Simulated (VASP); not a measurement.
Crystal: P.

```xyz
2
Lattice="-1.7067 2.4242 1.7202 1.7067 -2.4242 1.7202 1.7067 2.4242 -1.7202" Properties=species:S:1:pos:R:3 pbc="T T T"
P     0.0000    3.6363    0.0841
P     1.7067   -1.2121    1.6361
```

```yaml
Program: VASP 6.6.1
Task: relaxation of cell and atoms
Functional: PBE
Potentials_or_basis: VASP PAW PBE potentials, release 64 (P)
Cutoff: 600 eV
k_mesh: 18 × 18 × 18
Occupations: gaussian, width 0.1 eV
Spin: no spin polarisation
```

At the start: pressure 5.3 GPa; volume 14.23 Å³/atom.

Q: Where does the relaxation end?

A: Over 22 steps the energy falls by 35.8 meV/atom and the volume is 16.03 Å³/atom (+12.6 %); space group Imma (No. 74, to 0.1 Å) before and after.

The path:
```csv
step,energy change (eV),largest force (eV/Å),pressure (GPa),volume (Å³)
1,0.0000,0.0278,5.33,28.47
2,-0.0195,0.3797,-1.85,30.46
3,-0.0227,0.2828,-0.04,29.89
4,-0.0312,0.2834,0.05,30.13
5,-0.0552,0.1306,0.73,30.83
6,-0.0144,1.0096,2.53,32.26
7,-0.0601,0.0724,1.09,31.14
8,-0.0647,0.0953,0.70,31.43
9,-0.0689,0.1427,0.06,32.03
10,-0.0690,0.1530,-0.05,32.15
11,-0.0707,0.0698,-0.14,32.10
12,-0.0713,0.0210,-0.24,32.05
13,-0.0715,0.0074,-0.01,31.99
14,-0.0715,0.0029,0.07,31.96
15,-0.0715,0.0024,0.08,31.96
16,-0.0715,0.0062,0.05,31.98
17,-0.0715,0.0139,-0.01,32.01
18,-0.0715,0.0100,0.00,32.02
19,-0.0715,0.0059,0.01,32.03
20,-0.0715,0.0022,0.04,32.05
21,-0.0715,0.0006,0.03,32.04
22,-0.0716,0.0016,-0.01,32.06
```

Final structure:
```
P
1.0
    -1.70871    2.52317    1.85879
     1.70871   -2.52317    1.85879
     1.70871    2.52317   -1.85879
P
2
Direct
  0.79966 0.04966 0.75000
  0.20034 0.95034 0.25000
```

Cost: the PBE cell relaxation behind this (2 atoms in its input) took 32 min of wall time on one MPI rank of Intel Xeon Platinum 8259CL (Skylake/Cascade Lake). Launch command: `mpirun -np 1 vasp_std > vasp.out`. The host was shared with other jobs.
